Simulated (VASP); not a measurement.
## SnO2: single point with PBE

The system is SnO2.

```
Sn O
1.0
     4.82779    0.00000    0.00000
     0.00000    4.82781    0.00000
     0.00000    0.00000    3.23790
Sn O
2 4
Direct
  0.50000 0.50000 0.50000
  0.00000 0.00000 0.00000
  0.30657 0.30663 0.00000
  0.80657 0.19337 0.50000
  0.19343 0.80663 0.50000
  0.69343 0.69337 0.00000
```

* Program: VASP 6.6.1
* Task: single point
* Functional: PBE
* Potentials or basis: VASP PAW PBE potentials, release 64 (Sn_d, O)
* Cutoff: 520 eV
* k mesh: 6 × 6 × 10
* Occupations: gaussian, width 0.05 eV
* Spin: no spin polarisation
* Dipole correction: no
* Further INCAR settings: ALGO = Normal; EDIFF = 1e-06; NBANDS = 35

- Pressure: 0.6 GPa
- Largest force: 0.020 eV/Å
- Band gap on the k mesh: 0.67 eV

Forces in eV/Å, atoms in the order of the input:
```
Sn   0.000  0.000  0.000
Sn   0.000  0.000  0.000
O   -0.014 -0.014  0.000
O   -0.014  0.014  0.000
O    0.014 -0.014  0.000
O    0.014  0.014  0.000
```

Stress tensor (GPa, compression positive):
```
0.50 0.00 0.00
0.00 0.50 0.00
0.00 0.00 0.82
```

Levels at points of the mesh, in eV from the valence-band top:
```csv
k point,band 24,band 25,band 26,band 27,band 28,band 29
"(0.00, 0.00, 0.00)",-0.74,-0.74,0.00,0.67,5.69,6.06
"(0.50, 0.00, 0.00)",-1.21,-0.61,-0.61,3.88,3.88,6.80
"(0.00, 0.50, 0.00)",-1.21,-0.61,-0.61,3.88,3.88,6.81
"(0.50, 0.50, 0.00)",-1.33,-0.85,-0.85,4.27,4.27,7.15
"(0.00, 0.00, 0.50)",-1.53,-1.18,-1.18,5.59,5.59,9.36
"(0.50, 0.00, 0.50)",-1.02,-0.75,-0.75,5.85,5.85,7.60
"(0.00, 0.50, 0.50)",-1.02,-0.75,-0.75,5.85,5.85,7.60
"(0.50, 0.50, 0.50)",-0.92,-0.78,-0.78,4.35,4.35,8.61
```

Run time: 5.2 min on 1 thread of Oxide Virtual Turin-like Processor, with other jobs on the host, peak memory 0.28 GiB.

Caveat: semilocal functionals underestimate gaps, and a narrow one can read as zero; spin-orbit coupling is left out, which moves the levels of the heavy elements.
